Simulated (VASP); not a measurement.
Write the native input for VASP 6.6.1 that does the following.

```yaml
Task: single point
Functional: PBEsol
Potentials_or_basis: VASP PAW PBE potentials, release 64 (Cu)
Cutoff: 520 eV
k_mesh: 20 × 20 × 18
Occupations: gaussian, width 0.15 eV
Spin: no spin polarisation
Dipole_correction: no
Further_INCAR_settings: ALGO = Fast; EDIFF = 1e-07; NBANDS = 18
```

The structure of Cu lies in POSCAR:

```
Cu
1.0
    1.3483111555     -4.1772371477      0.0000000000
    1.3483111555      4.1772371477      0.0000000000
    0.0000000000      0.0000000000      2.4675572805
Cu
2
Direct
    0.1338543804      0.8661456196      0.2500000000
    0.8661456196      0.1338543804      0.7500000000
```

This cell differs from its parent crystal: normal strain along x +0.1100, normal strain along y +0.0550.

One way to write it, as run:

INCAR

```
PREC = Accurate
ENCUT = 520
EDIFF = 1E-7
ISMEAR = 0
SIGMA = 0.15
LREAL = False
LASPH = True
NELM = 80
ALGO = Fast
ISIF = 2
LWAVE = False
LCHARG = True
GGA = PS
LELF = True
LVHAR = True
NBANDS = 18
```

KPOINTS

```
Automatic mesh
0
Gamma
  20 20 18
```

Potentials or basis: VASP PAW PBE potentials, release 64 (Cu).

Run with:

```bash
$ cat potpaw_PBE.64/Cu/POTCAR > POTCAR
$ mpirun -np 1 vasp_std > vasp.out
```

Results of the run:

| Quantity | Value |
| --- | --- |
| Pressure | -13.8 GPa |
| Largest force | 0.242 eV/Å |
| Band gap on the k mesh | zero (bands 11 and 12 overlap by 5.17 eV) |

Caveat: the cell differs from its parent crystal (normal strain along x +0.1100, normal strain along y +0.0550); the stress differs along the axes, from -20 to -7 GPa; the PAW data sets were made with another functional, which shifts forces and pressure a little.

Wall time 22 min on 1 thread of AMD EPYC 7R13, on a shared host, peak memory 0.54 GiB.
